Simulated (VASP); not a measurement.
Set up this calculation in VASP 6.6.1, as the native input.

```
Task                   : electric field gradients
Functional             : LDA
Potentials or basis    : VASP PAW LDA potentials, release 64 (C)
Cutoff                 : 520 eV
k mesh                 : 20 × 20 × 20
Occupations            : fermi-dirac, width 0.08 eV
Spin                   : no spin polarisation
Dipole correction      : no
Further INCAR settings : ALGO = Normal; EDIFF = 1e-08; NBANDS = 11
```

The structure of C lies in POSCAR:

```
C
1.0
    0.0000000000      1.7981395114      1.7981395114
    1.7981395114      0.0000000000      1.7981395114
    1.7981395114      1.7981395114      0.0000000000
C
2
Direct
    0.5000000000      0.5000000000      0.5000000000
    0.7500000000      0.7500000000      0.7500000000
```

These files were run (other wordings do the same):

INCAR

```
SYSTEM = C
PREC = Accurate
ENCUT = 520
EDIFF = 1E-8
ISMEAR = -1
SIGMA = 0.08
LREAL = .FALSE.
LASPH = .TRUE.
NELM = 120
ALGO = Normal
ISIF = 2
LWAVE = .FALSE.
LCHARG = .FALSE.
LEFG = .TRUE.
NBANDS = 11
GGA_COMPAT = .FALSE.
```

KPOINTS

```
Automatic mesh
0
G
  20 20 20
  0 0 0
```

Potentials or basis: VASP PAW LDA potentials, release 64 (C).

Run with:

```console
$ cat potpaw_LDA.64/C/POTCAR > POTCAR
$ mpirun -np 1 vasp_std > vasp.out
```

It gave:

The pressure is -21.6 GPa, the band gap on the k mesh is 4.04 eV (least direct gap 5.47 eV) and the largest electric field gradient by atom is under 0.05 V/Å² on every atom.

Caveat: the cell stands under tension.

Run time: 19 s on 1 thread of Intel(R) Xeon(R) Processor (Emerald Rapids) (shared host), peak memory 0.13 GiB.
